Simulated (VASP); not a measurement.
Set up this calculation in VASP 6.6.1, as the native input.

- Task: relaxation of cell and atoms
- Functional: PBE
- Potentials or basis: VASP PAW PBE potentials, release 64 (Hf_pv, B)
- Cutoff: 500 eV
- k mesh: 6 × 6 × 6
- Occupations: gaussian, width 0.1 eV
- Spin: no spin polarisation
- Dipole correction: no
- Further INCAR settings: ALGO = Normal; EDIFF = 1e-07; IBRION = 2; EDIFFG = -0.04; NSW = 90; ISIF = 3

The structure of HfB12 lies in POSCAR:

```
HfB12
1.0
   -3.6192531000      3.6192531000      2.1116146600
    3.6192531000     -3.6192531000      2.1116146600
    3.6192531000      3.6192531000     -2.1116146600
Hf B
1 12
Direct
    0.0000000000      0.0000000000      0.0000000000
    0.0000000000      0.5000000000      0.0000000000
    0.0000000000      0.0000000000      0.5000000000
    0.5000000000      0.5000000000      0.5000000000
    0.5000000000      0.0000000000      0.0000000000
    0.0000000000      0.6485956300      0.6485956300
    0.3514043700      0.0000000000      0.3514043700
    0.6485956300      0.0000000000      0.6485956300
    0.0000000000      0.3514043700      0.3514043700
    0.5000000000      0.7137846600      0.2137846600
    0.2862153400      0.5000000000      0.7862153400
    0.7137846600      0.5000000000      0.2137846600
    0.5000000000      0.2862153400      0.7862153400
```

These files were run (other wordings do the same):

INCAR

```
  PREC = Accurate
  ENCUT = 500
  EDIFF = 1E-7
  ISMEAR = 0
  SIGMA = 0.1
  LREAL = False
  LASPH = True
  NELM = 120
  ALGO = Normal
  ISIF = 3
  LWAVE = False
  LCHARG = False
  GGA = PE
  IBRION = 2
  NSW = 90
  EDIFFG = -0.04
  GGA_COMPAT = False
  NELMIN = 4
```

KPOINTS

```
regular mesh
0
Gamma
  6 6 6
```

Potentials or basis: VASP PAW PBE potentials, release 64 (Hf_pv, B).

The run is started by

```console
$ cat potpaw_PBE.64/Hf_pv/POTCAR potpaw_PBE.64/B/POTCAR > POTCAR
$ mpirun -np 1 vasp_std > vasp.out
```

Results of the run:

```json
{
  "Relaxed volume": "7.48 Å³/atom",
  "Relaxed cell": "a = 5.035 Å, b = 5.035 Å, c = 5.035 Å, α = 106.36°, β = 106.36°, γ = 115.89°",
  "Space group after relaxing (to 0.05 Å)": "I4/mmm (No. 139)",
  "Energy gained by relaxing": "544.6 meV/atom",
  "Ionic steps": "26",
  "Pressure after relaxing": "0.1 GPa",
  "Largest force after relaxing": "0.035 eV/Å",
  "Band gap on the k mesh": "zero (band 23 reaches 10.03 eV, above the bottom of band 24 at 6.90 eV)"
}
```

Caveat: spin-orbit coupling is left out, which moves the levels of the heavy elements.

Run time: 32 min on 1 thread of AMD EPYC 9R14 (Zen 4), with other jobs on the host, peak memory 0.26 GiB.
